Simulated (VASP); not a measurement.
# GaAsSe3 in VASP: a series of runs

Runs on GaAsSe3. Level: PBE. Tasks: single point, relaxation of cell and atoms.

Program: VASP 6.6.1. These are calculated values, not measurements. Logs are shortened: lines on timing, memory, paths and dates and some standing lists are left out, and cuts for length are marked.

## (1) The cell of the first run

The typed cell holds 10 atoms: a = 7.237 Å, b = 7.237 Å, c = 7.237 Å, α = 60.00°, β = 60.00°, γ = 60.00°.

The cell was generated, and may not be a known phase.

## (2) Single point, PBE

Input file INCAR:

```
ALGO = Normal ; EDIFF = 1E-6
ENCUT = 500 ; GGA = PE
GGA_COMPAT = False ; ISIF = 2
ISMEAR = 0 ; LASPH = True
LCHARG = False ; LREAL = False
LWAVE = False ; NBANDS = 47
NELM = 120 ; PREC = Accurate
SIGMA = 0.15
```

Input file KPOINTS:

```
k-points
0
Gamma
  2 2 2
```

Input file POSCAR:

```
GaAsSe3
1.0
    0.0000000000      5.1176226050      5.1176226050
    5.1176226050      0.0000000000      5.1176226050
    5.1176226050      5.1176226050      0.0000000000
Ga As Se
2 2 6
Direct
    0.2500000000      0.2500000000      0.2500000000
    0.7500000000      0.7500000000      0.7500000000
    0.0000000000      0.0000000000      0.0000000000
    0.5000000000      0.5000000000      0.5000000000
    0.2499099787      0.7500900213      0.7500900213
    0.2499099787      0.7500900213      0.2499099787
    0.7500900213      0.2499099787      0.7500900213
    0.7500900213      0.7500900213      0.2499099787
    0.2499099787      0.2499099787      0.7500900213
    0.7500900213      0.2499099787      0.2499099787
```

Potentials or basis: VASP PAW PBE potentials, release 64 (Ga_d, As, Se).

Command:

```
cat potpaw_PBE.64/Ga_d/POTCAR potpaw_PBE.64/As/POTCAR potpaw_PBE.64/Se/POTCAR > POTCAR
mpirun -np 1 vasp_std > vasp.out
```

OUTCAR:

```text
EDIFF = 1E-6
   ENCUT = 500
   GGA = PE
   ISIF = 2
   ISMEAR = 0
   LASPH = True
   LREAL = False
   NELM = 120
   PREC = Accurate

 ion  position               nearest neighbor table
   1  0.250  0.250  0.250-
   2  0.750  0.750  0.750-
   3  0.000  0.000  0.000-   5 2.56   6 2.56   7 2.56   8 2.56   9 2.56  10 2.56
   4  0.500  0.500  0.500-   5 2.56   6 2.56   7 2.56   8 2.56   9 2.56  10 2.56
   5  0.250  0.750  0.750-   3 2.56   4 2.56
   6  0.250  0.750  0.250-   3 2.56   4 2.56
   7  0.750  0.250  0.750-   3 2.56   4 2.56
   8  0.750  0.750  0.250-   3 2.56   4 2.56
   9  0.250  0.250  0.750-   3 2.56   4 2.56
  10  0.750  0.250  0.250-   3 2.56   4 2.56

  LATTYP: Found a face centered cubic cell.
 ALAT       =    10.2352452100

  Lattice vectors:

 A1 = (   0.0000000000,   5.1176226050,   5.1176226050)
 A2 = (   5.1176226050,   0.0000000000,   5.1176226050)
 A3 = (   5.1176226050,   5.1176226050,   0.0000000000)

Analysis of symmetry for initial positions (statically):
=====================================================================
 Subroutine PRICEL returns:
 Original cell was already a primitive cell.

 Routine SETGRP: Setting up the symmetry group for a
 face centered cubic supercell.

 Subroutine GETGRP returns: Found 48 space group operations
 (whereof 48 operations were pure point group operations)
 out of a pool of 48 trial point group operations.

The static configuration has the point symmetry O_h .

Analysis of symmetry for dynamics (positions and initial velocities):
=====================================================================
 Subroutine PRICEL returns:
 Original cell was already a primitive cell.

 Routine SETGRP: Setting up the symmetry group for a
 face centered cubic supercell.

 Subroutine GETGRP returns: Found 48 space group operations
 (whereof 48 operations were pure point group operations)
 out of a pool of 48 trial point group operations.

The dynamic configuration has the point symmetry O_h .

 Subroutine INISYM returns: Found 48 space group operations
 (whereof 48 operations are pure point group operations),
 and found     1 'primitive' translations

----------------------------------------------------------------------------------------

                                     Primitive cell

  volume of cell :     268.0617

  direct lattice vectors                    reciprocal lattice vectors
     0.000000000  5.117622605  5.117622605    -0.097701616  0.097701616  0.097701616
     5.117622605  0.000000000  5.117622605     0.097701616 -0.097701616  0.097701616
     5.117622605  5.117622605  0.000000000     0.097701616  0.097701616 -0.097701616

  length of vectors
     7.237411295  7.237411295  7.237411295     0.169224163  0.169224163  0.169224163

  position of ions in fractional coordinates (direct lattice)
     0.250000000  0.250000000  0.250000000
     0.750000000  0.750000000  0.750000000
     0.000000000  0.000000000  0.000000000
     0.500000000  0.500000000  0.500000000
     0.249909979  0.750090021  0.750090021
     0.249909979  0.750090021  0.249909979
     0.750090021  0.249909979  0.750090021
     0.750090021  0.750090021  0.249909979
     0.249909979  0.249909979  0.750090021
     0.750090021  0.249909979  0.249909979

  ion indices of the primitive-cell ions
   primitive index   ion index
                 1           1
                 2           2
                 3           3
                 4           4
                 5           5
                 6           6
                 7           7
                 8           8
                 9           9
                10          10

----------------------------------------------------------------------------------------

 KPOINTS: k-points

Automatic generation of k-mesh.
 Grid dimensions read from file:
 generate k-points for:    2    2    2

 Generating k-lattice:

  Cartesian coordinates                     Fractional coordinates (reciprocal lattice)
    -0.048850808  0.048850808  0.048850808     0.500000000  0.000000000  0.000000000
     0.048850808 -0.048850808  0.048850808     0.000000000  0.500000000  0.000000000
     0.048850808  0.048850808 -0.048850808     0.000000000  0.000000000  0.500000000

  Length of vectors
     0.084612082  0.084612082  0.084612082

  Shift w.r.t. Gamma in fractional coordinates (k-lattice)
     0.000000000  0.000000000  0.000000000

 Subroutine IBZKPT returns following result:
 ===========================================

 Found      3 irreducible k-points:

 Following reciprocal coordinates:
            Coordinates               Weight
  0.000000  0.000000  0.000000      1.000000
  0.500000  0.000000  0.000000      4.000000
  0.500000  0.500000  0.000000      3.000000
   k-points           NKPTS =      3   k-points in BZ     NKDIM =      3   number of bands    NBANDS=     47
   number of dos      NEDOS =    301   number of ions     NIONS =     10
   total plane-waves  NPLWV = 157464
   dimension x,y,z NGX =    54 NGY =   54 NGZ =   54
   dimension x,y,z NGXF=   108 NGYF=  108 NGZF=  108
   ions per type =               2   2   6
   NGX,Y,Z   is equivalent  to a cutoff of  12.40, 12.40, 12.40 a.u.
   NGXF,Y,Z  is equivalent  to a cutoff of  24.81, 24.81, 24.81 a.u.
 SYSTEM =  unknown system
   PREC   = accura    normal or accurate (medium, high low for compatibility)
   ISTART =      0    job   : 0-new  1-cont  2-samecut
   ICHARG =      2    charge: 1-file 2-atom 10-const
   ISPIN  =      1    spin polarized calculation?
   LNONCOLLINEAR =      F non collinear calculations
   LSORBIT =      F    spin-orbit coupling
   LASPH  =      T    aspherical Exc in radial PAW
   ENCUT  =  500.0 eV  36.75 Ry    6.06 a.u.  13.20 13.20 13.20*2*pi/ulx,y,z
   NELM   =    120;   NELMIN=  2; NELMDL= -5     # of ELM steps
   EDIFF  = 0.1E-05   stopping-criterion for ELM
   LREAL  =      F    real-space projection
   EDIFFG = 0.1E-04   stopping-criterion for IOM
   NSW    =      0    number of steps for IOM
   IBRION =     -1    ionic relax: 0-MD 1-quasi-New 2-CG
   NFREE  =      0    steps in history (QN), initial steepest desc. (CG)
   ISIF   =      2    stress and relaxation
   ISYM   =      2    0-nonsym 1-usesym 2-fastsym
   POTIM  = 0.5000    time-step for ionic-motion
   TEBEG  =    0.0;   TEEND  =   0.0 temperature during run
   PSTRESS=    0.0 pullay stress
   NELECT =      72.0000    total number of electrons
   NUPDOWN=      -1.0000    fix difference up-down
   EMIN   =  10.00;   EMAX   =-10.00  energy-range for DOS
   EFERMI =   0.00;   METHOD = LEGACY
   ISMEAR =     0;   SIGMA  =   0.15  broadening in eV -4-tet -1-fermi 0-gaus
   EFERMI_NEDOS =   21; number of points for ismear=-14 and -15
   IALGO  =     38    algorithm
   IMIX   =      4    mixing-type and parameters
     AMIX     =   0.40;   BMIX     =  1.00
     AMIX_MAG =   1.60;   BMIX_MAG =  1.00
  volume/ion in A,a.u.               =      26.81       180.90
  Fermi-wavevector in a.u.,A,eV,Ry     =   1.056268  1.996057 15.180045  1.115702
  Thomas-Fermi vector in A             =   2.191497
   LORBIT       =      0    0 simple, 1 ext, 2 COOP (PROOUT), +10 PAW based schemes
   GGA     = PE    functional components
   LHFCALC =     F    Hartree Fock is set to
   AEXX    =    0.0000 exact exchange contribution
   IVDW    =     0    specifies the selected vdW correction
   LEPSILON=     F    determine dielectric tensor
   LRPA    =     F    only Hartree local field effects (RPA)
 non-spin polarized calculation
 Gauss-broadening in eV      SIGMA  =   0.15
  energy-cutoff  :      500.00
  volume of cell :      268.06
 maximum number of plane-waves:      6855
 NGX is ok and might be reduce to    54

 number of electron      71.9999981 magnetization

 Free energy of the ion-electron system (eV)
  ---------------------------------------------------
  ext. energy  EPLUGINS =         0.00000000
  ---------------------------------------------------
  free energy    TOTEN  =       -32.73640960 eV

  energy without entropy =      -32.54510907  energy(sigma->0) =      -32.64075933

 E-fermi :   2.3324     XC(G=0):  -9.0481

 val. band max:        2.2117538107   @ k =   0.5000   0.0000   0.0000
 cond. band min:       2.3401453668   @ k =   0.5000   0.0000   0.0000
 fundamental gap:      0.1283915561
 Fermi energy:         2.3323580883

 k-point     1 :       0.0000    0.0000    0.0000
  band No.  band energies     occupation
      1     -12.2633      2.00000
      2     -11.9498      2.00000
      3     -11.9498      2.00000
      4     -11.9498      2.00000
      5     -11.9473      2.00000
      6     -11.9473      2.00000
[... 39 lines left out ...]
     46       6.9945      0.00000
     47       6.9945      0.00000

 k-point     2 :       0.5000    0.0000    0.0000
  band No.  band energies     occupation
      1     -11.9512      2.00000
      2     -11.9510      2.00000
      3     -11.9467      2.00000
      4     -11.9467      2.00000
      5     -11.9467      2.00000
      6     -11.9467      2.00000
[... 39 lines left out ...]
     46       6.8438      0.00000
     47       6.8458      0.00000

 k-point     3 :       0.5000    0.5000    0.0000
  band No.  band energies     occupation
      1     -11.9546      2.00000
      2     -11.9461      2.00000
      3     -11.9458      2.00000
      4     -11.9458      2.00000
      5     -11.9458      2.00000
      6     -11.9457      2.00000
[... 39 lines left out ...]
     46       6.4832      0.00000
     47       6.4832      0.00000

------------------------ aborting loop because EDIFF is reached ----------------------------------------

  FORCE on cell =-STRESS in cart. coord.  units (eV):
  Direction    XX          YY          ZZ          XY          YZ          ZX
  --------------------------------------------------------------------------------------
  -------------------------------------------------------------------------------------
  Total        0.3484905      0.3484905      0.3484905      0.0000000      0.0000000     -0.0000000
  in kB        2.0828923      2.0828923      2.0828923      0.0000000      0.0000000     -0.0000000
  external PRESSURE =       2.0828923 kB  Pullay stress =       0.0000000 kB

 VOLUME and BASIS-vectors are now :
 -----------------------------------------------------------------------------
  energy-cutoff  :      500.00
  volume of cell :      268.06
      direct lattice vectors                 reciprocal lattice vectors
     0.000000000  5.117622605  5.117622605    -0.097701616  0.097701616  0.097701616
     5.117622605  0.000000000  5.117622605     0.097701616 -0.097701616  0.097701616
     5.117622605  5.117622605  0.000000000     0.097701616  0.097701616 -0.097701616

 POSITION                                       TOTAL-FORCE (eV/Angst)
 -----------------------------------------------------------------------------------
      2.55881      2.55881      2.55881        -0.000000      0.000000     -0.000000
      7.67643      7.67643      7.67643         0.000000      0.000000      0.000000
      0.00000      0.00000      0.00000        -0.000000      0.000000     -0.000000
      5.11762      5.11762      5.11762         0.000000      0.000000      0.000000
      7.67736      5.11762      5.11762        -0.004345      0.000000      0.000000
      5.11762      2.55789      5.11762         0.000000      0.004345      0.000000
      5.11762      7.67736      5.11762         0.000000     -0.004345      0.000000
      5.11762      5.11762      7.67736         0.000000      0.000000     -0.004345
      5.11762      5.11762      2.55789         0.000000      0.000000      0.004345
      2.55789      5.11762      5.11762         0.004345      0.000000      0.000000
 -----------------------------------------------------------------------------------
    total drift:                                0.000000      0.000000      0.000000

  FREE ENERGIE OF THE ION-ELECTRON SYSTEM (eV)
  ---------------------------------------------------
  free  energy   TOTEN  =       -32.7364095969 eV

  energy  without entropy=      -32.5451090667  energy(sigma->0) =      -32.64075933
```

It took 82 s on 1 thread of Intel Xeon (Emerald Rapids), shared host; peak memory 0.4 GiB.

Results:

- Free energy: -32.7364 eV
- Pressure: 0.2 GPa
- Largest force: 0.004 eV/Å
- Band gap on the k mesh: zero (bands 36 and 37 overlap by 0.12 eV)

Forces on the atoms (eV/Å):
```
Ga   0.000  0.000  0.000
Ga   0.000  0.000  0.000
As   0.000  0.000  0.000
As   0.000  0.000  0.000
Se  -0.004  0.000  0.000
Se   0.000  0.004  0.000
Se   0.000 -0.004  0.000
Se   0.000  0.000 -0.004
Se   0.000  0.000  0.004
Se   0.004  0.000  0.000
```

Caveat: the k points lie up to 0.53 Å⁻¹ apart.

## (3) Relaxation of cell and atoms, PBE

Input file INCAR:

```
SYSTEM = GaAsSe3
  ALGO = Normal
  EDIFF = 1E-7
  EDIFFG = -0.08
  ENCUT = 500
  GGA = PE
  GGA_COMPAT = .False.
  IBRION = 2
  ISIF = 3
  ISMEAR = 0
  LASPH = .True.
  LCHARG = .False.
  LREAL = .False.
  LWAVE = .False.
  NELM = 120
  NELMIN = 4
  NSW = 36
  PREC = Accurate
  SIGMA = 0.15
```

Input file KPOINTS:

```
k-points
0
Gamma
  3 3 3
  0 0 0
```

Input file POSCAR:

```
GaAsSe3
1.0
    5.0470230700      0.0000000000      0.0000000000
    0.0000000000      5.0470230700      0.0000000000
    0.0000000000      0.0000000000      5.0470230700
Ga As Se
1 1 3
Direct
    0.5000000000      0.5000000000      0.5000000000
    0.0000000000      0.0000000000      0.0000000000
    0.5000000000      0.5000000000      0.0000000000
    0.5000000000      0.0000000000      0.5000000000
    0.0000000000      0.5000000000      0.5000000000
```

Potentials or basis: VASP PAW PBE potentials, release 64 (Ga_d, As, Se).

Command:

```
cat potpaw_PBE.64/Ga_d/POTCAR potpaw_PBE.64/As/POTCAR potpaw_PBE.64/Se/POTCAR > POTCAR
mpirun -np 1 vasp_std > vasp.out
```

OUTCAR:

```text
SYSTEM = GaAsSe3
   EDIFF = 1E-7
   EDIFFG = -0.08
   ENCUT = 500
   GGA = PE
   IBRION = 2
   ISIF = 3
   ISMEAR = 0
   LASPH = .True.
   LREAL = .False.
   NELM = 120
   NELMIN = 4
   NSW = 36
   PREC = Accurate

 ion  position               nearest neighbor table
   1  0.500  0.500  0.500-   3 2.52   4 2.52   5 2.52   3 2.52   4 2.52   5 2.52
   2  0.000  0.000  0.000-
   3  0.500  0.500  0.000-   1 2.52   1 2.52
   4  0.500  0.000  0.500-   1 2.52   1 2.52
   5  0.000  0.500  0.500-   1 2.52   1 2.52

  LATTYP: Found a simple cubic cell.
 ALAT       =     5.0470230700

  Lattice vectors:

 A1 = (   5.0470230700,   0.0000000000,   0.0000000000)
 A2 = (   0.0000000000,   5.0470230700,   0.0000000000)
 A3 = (   0.0000000000,   0.0000000000,   5.0470230700)

Analysis of symmetry for initial positions (statically):
=====================================================================
 Subroutine PRICEL returns:
 Original cell was already a primitive cell.

 Routine SETGRP: Setting up the symmetry group for a
 simple cubic supercell.

[... 204 lines left out ...]
 val. band max:        3.2298929635   @ k =   0.3333   0.3333   0.0000
 cond. band min:       3.3442169640   @ k =   0.3333   0.3333   0.0000
 fundamental gap:      0.1143240005
 Fermi energy:         3.2345800439

 k-point     1 :       0.0000    0.0000    0.0000
  band No.  band energies     occupation
      1     -12.0356      2.00000
      2     -12.0356      2.00000
      3     -11.7458      2.00000
      4     -11.7458      2.00000
      5     -11.7458      2.00000
      6     -11.0608      2.00000
[... 89 lines left out ...]
     21       4.5082      0.00000
     22       5.4242      0.00000

------------------------ aborting loop because EDIFF is reached ----------------------------------------

  FORCE on cell =-STRESS in cart. coord.  units (eV):
  Direction    XX          YY          ZZ          XY          YZ          ZX
  --------------------------------------------------------------------------------------
  -------------------------------------------------------------------------------------
  Total        0.1246676      0.1246676      0.1246676      0.0000000      0.0000000      0.0000000
  in kB        1.6398892      1.6398892      1.6398892      0.0000000      0.0000000      0.0000000
  external PRESSURE =       1.6398892 kB  Pullay stress =       0.0000000 kB

 VOLUME and BASIS-vectors are now :
 -----------------------------------------------------------------------------
  energy-cutoff  :      500.00
  volume of cell :      121.80
      direct lattice vectors                 reciprocal lattice vectors
     4.956973132  0.000000000  0.000000000     0.201736014  0.000000000  0.000000000
    -0.000000000  4.956973132 -0.000000000    -0.000000000  0.201736014  0.000000000
    -0.000000000 -0.000000000  4.956973132    -0.000000000  0.000000000  0.201736014

 POSITION                                       TOTAL-FORCE (eV/Angst)
 -----------------------------------------------------------------------------------
      2.47849      2.47849      2.47849         0.000000      0.000000      0.000000
      0.00000      0.00000      0.00000         0.000000     -0.000000      0.000000
      2.47849      2.47849      0.00000        -0.000000     -0.000000      0.000000
      2.47849     -0.00000      2.47849         0.000000     -0.000000      0.000000
     -0.00000      2.47849      2.47849         0.000000     -0.000000      0.000000
 -----------------------------------------------------------------------------------
    total drift:                               -0.000000      0.000000     -0.000000

  FREE ENERGIE OF THE ION-ELECTRON SYSTEM (eV)
  ---------------------------------------------------
  free  energy   TOTEN  =       -15.1287229608 eV

  energy  without entropy=      -14.9385684041  energy(sigma->0) =      -15.03364568

 reached required accuracy - stopping structural energy minimisation
```

It took 38 s on 1 thread of Intel Xeon (Emerald Rapids), shared host; peak memory 0.24 GiB.

Results:

```yaml
Free_energy: -15.1287 eV
Relaxed_volume: 24.36 Å³/atom
Relaxed_cell: a = 4.957 Å, b = 4.957 Å, c = 4.957 Å, α = 90.00°, β = 90.00°, γ = 90.00°
Space_group_after_relaxing_to_0.1_Å: Pm-3m (No. 221)
Energy_gained_by_relaxing: 9.6 meV/atom
Ionic_steps: 2
Pressure_after_relaxing: 0.2 GPa
Band_gap_on_the_k_mesh: zero (bands 18 and 19 overlap by 0.86 eV)
```

Step by step:
| step | energy change (eV) | largest force (eV/Å) | pressure (GPa) | volume (Å³) |
| --- | --- | --- | --- | --- |
| 1 | 0.0000 | 0.0000 | -2.30 | 128.56 |
| 2 | -0.0478 | 0.0000 | 0.16 | 121.80 |

Final structure:
```
Ga As Se
1.0
     4.95697    0.00000    0.00000
     0.00000    4.95697    0.00000
     0.00000    0.00000    4.95697
Ga As Se
1 1 3
Direct
  0.50000 0.50000 0.50000
  0.00000 0.00000 0.00000
  0.50000 0.50000 0.00000
  0.50000 0.00000 0.50000
  0.00000 0.50000 0.50000
```

Caveat: the k points lie up to 0.42 Å⁻¹ apart in the final cell, too coarse for converged energies and pressures of a metal.

The gap in the log of VASP goes by the Fermi energy; the results here count the filled bands.